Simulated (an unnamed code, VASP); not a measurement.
In3H: VASP beside the unnamed code

```
In H
1.0
     6.04791    0.00000    0.00000
    -3.02396    5.23765    0.00000
     0.00000    0.00000    3.28723
In H
3 1
Direct
  0.50000 0.00000 0.00000
  0.00000 0.50000 0.00000
  0.50000 0.50000 0.00000
  0.00000 0.00000 0.00000
```

Alike in both runs: functional PBE; k mesh 3 × 3 × 6; occupations gaussian, width 0.1 eV; no spin polarisation.

The unnamed code relaxed the structure, and its values are those at the end. VASP's run is a single point on that final structure, the one shown.

```csv
,VASP,unnamed code
version,VASP 6.6.1,unnamed code
potentials or method,"VASP PAW PBE potentials, release 64 (In_d, H)","scalar-relativistic, plane waves, PAW"
plane-wave cutoff (eV),520,420
valence electrons in the cell,40,40
```

The unnamed code gave:

* gap on the k mesh at the Fermi level (eV): none
* pressure (GPa): 0.1

**Question.** What did VASP give for the same quantities?

**Answer.** gap on the k mesh at the Fermi level (eV): none; pressure (GPa): 0.0.

A gap of «none» marks a metal or a gap that the smearing closes.

The k mesh is coarse, so the values compare programs but aren't converged.

Run times:

|  | VASP | unnamed code |
| --- | --- | --- |
| wall time | not given | 9.4 s |
| run on | 1 core | 1 thread |
| processor | Intel Xeon 6975P-C (Granite Rapids) | Arm Neoverse V1 |
| launch command | `mpirun -np 1 vasp_std > vasp.out` | `dft run input.yaml --threads 1 --pin off --max-ram 2560MiB --backend cpu --events-out ev --progress --plain --runs-dir out` |

Each time is that of a single run on a host shared with other jobs, which can slow it. The unnamed code's time covers its whole relaxation, of 4 steps. The unnamed code was a development build.
